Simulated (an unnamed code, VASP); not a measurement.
# Na2Ru: VASP beside the unnamed code

File INCAR:

```
SYSTEM = Na2Ru
PREC = Accurate
ENCUT = 1130
EDIFF = 1E-7
ISMEAR = 0
SIGMA = 0.1
LREAL = .False.
LASPH = .True.
NELM = 120
ALGO = Normal
ISIF = 3
LWAVE = .False.
LCHARG = .False.
GGA = PE
IBRION = 2
NSW = 90
EDIFFG = -0.04
GGA_COMPAT = .False.
NELMIN = 4
```

KPOINTS

```
Automatic mesh
0
Gamma
  4 4 4
  0 0 0
```

Contents of POSCAR:

```
Na2Ru
1.0
    3.6400952885     -3.8338598800      0.0000000000
    3.6400952885      3.8338598800      0.0000000000
    0.0000000000      0.0000000000      4.5540025365
Na Ru
4 2
Direct
    0.1666666667      0.1666666667      0.7500000000
    0.8333333333      0.8333333333      0.7500000000
    0.1666666667      0.1666666667      0.2500000000
    0.8333333333      0.8333333333      0.2500000000
    0.7604502601      0.2395497399      0.0000000000
    0.2395497399      0.7604502601      0.0000000000
```

Input for the unnamed code:

```yaml
crystal:
  lattice:
    - [3.6400952885, -3.83385988, 0.0]
    - [3.6400952885, 3.83385988, 0.0]
    - [0.0, 0.0, 4.5540025365]
  atoms:
    - { symbol: Na, position: [0.1666666667, 0.1666666667, 0.75] }
    - { symbol: Na, position: [0.8333333333, 0.8333333333, 0.75] }
    - { symbol: Na, position: [0.1666666667, 0.1666666667, 0.25] }
    - { symbol: Na, position: [0.8333333333, 0.8333333333, 0.25] }
    - { symbol: Ru, position: [0.7604502601, 0.2395497399, 0.0] }
    - { symbol: Ru, position: [0.2395497399, 0.7604502601, 0.0] }
basis:
  ecutwfc: 420
kpoints:
  mp_grid: { grid: [4, 4, 4] }
hamiltonian:
  xc: pbe
scf:
  occupations: { method: gaussian, width: 0.1 }
  lower_state_search: "off"
output:
  forces: true
  stress: true
  eigenvalues: true
relax:
  adjacent_minimum: "off"
  f_tol: 0.04
  max_steps: 70
  cell: { stress_tol: 0.4 }
```

Alike in both runs: task relaxation of cell and atoms; functional PBE; k mesh 4 × 4 × 4; occupations gaussian, width 0.1 eV; no spin polarisation.

|  | VASP | unnamed code |
| --- | --- | --- |
| version | VASP 6.6.1 | unnamed code |
| potentials or method | VASP PAW PBE potentials, release 64 (Na_sv, Ru_sv) | scalar-relativistic, plane waves, PAW |
| plane-wave cutoff (eV) | 1130 | 420 |
| valence electrons in the cell | 68 | 68 |

|  | VASP | unnamed code | unnamed code less VASP |
| --- | --- | --- | --- |
| gap on the k mesh at the Fermi level, each at its own relaxed structure (eV) | none | none | - |
| relaxed volume (Å³/atom) | 20.85 | 21.86 | +1.014 |
| relaxed length of the cell vector where the two differ most in proportion (Å) | 6.738 | 8.327 | +1.5897 |

A gap of «none» marks a metal or a gap that the smearing closes. One of these differences is far larger than is usual between the two programs; its cause wasn't traced.

How long it took:

- unnamed code: 241 s of wall time on 1 thread of an AMD EPYC 7R43 (Zen 3), started by `dft run input.yaml --threads 1 --pin off --max-ram 2560MiB --backend cpu --events-out ev --progress --plain --runs-dir out`.

Each time is that of a single run on a shared host, so it is rough. The unnamed code's time covers its whole relaxation, of 32 steps. The unnamed code was a development build. These times show the scale of the cost.
